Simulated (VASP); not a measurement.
Runs of VASP 6.6.1 on AcC. The structure is that of space group P-6m2 (No. 187), or close to it. The cells are those of the table. 

```csv
task,cell,k mesh,cutoff (eV),gap on the mesh (eV),pressure (GPa)
single point,"a = 3.775, b = 3.775, c = 3.389 Å, angles 90.0, 90.0, 120.0°, 2 atoms",10 × 10 × 10,520,none,-0.3
single point,"a = 3.770, b = 3.770, c = 3.679 Å, angles 90.0, 90.0, 120.0°, 2 atoms",6 × 6 × 6,520,none,-6.4
single point,"a = 3.765, b = 3.765, c = 3.388 Å, angles 90.0, 90.0, 120.0°, 2 atoms",10 × 10 × 10,520,none,(a)
relaxation of shape and atoms at fixed volume,"relaxed from a = 3.764, b = 3.764, c = 3.409 Å, angles 90.0, 90.0, 120.0°, 2 atoms",10 × 10 × 10,600,none,-0.3
```

Alike in all rows: level PBEsol; potentials or basis VASP PAW PBE potentials, release 64 (Ac, C); no spin polarisation; smearing gaussian 0.05 eV.

Problem. Estimate the missing entries.

Solution. (a) 0.1.

Caveats: the PAW data sets were made with another functional, which shifts forces and pressure a little; spin-orbit coupling is left out, which moves the levels of the heavy elements; an odd number of electrons without spin polarisation forces a metal; a magnetic or distorted state may lie lower; the stress differs along the axes, from -14 to -3 GPa (at least some runs).

A k mesh can miss the band edges, and the runs leave out spin-orbit coupling on Ac.

A gap of «none» marks levels without a gap at the run's occupations.

Wall time of the runs with 2 atoms in the input: PBEsol single point (3 runs), 13 to 32 s each; PBEsol cell relaxation, 91 s. They ran on one MPI rank of AMD EPYC 9R14 (Zen 4). Launch command: `mpirun -np 1 vasp_std > vasp.out`. The times give a sense of scale, and aren't a controlled comparison. The hosts were shared with other jobs.
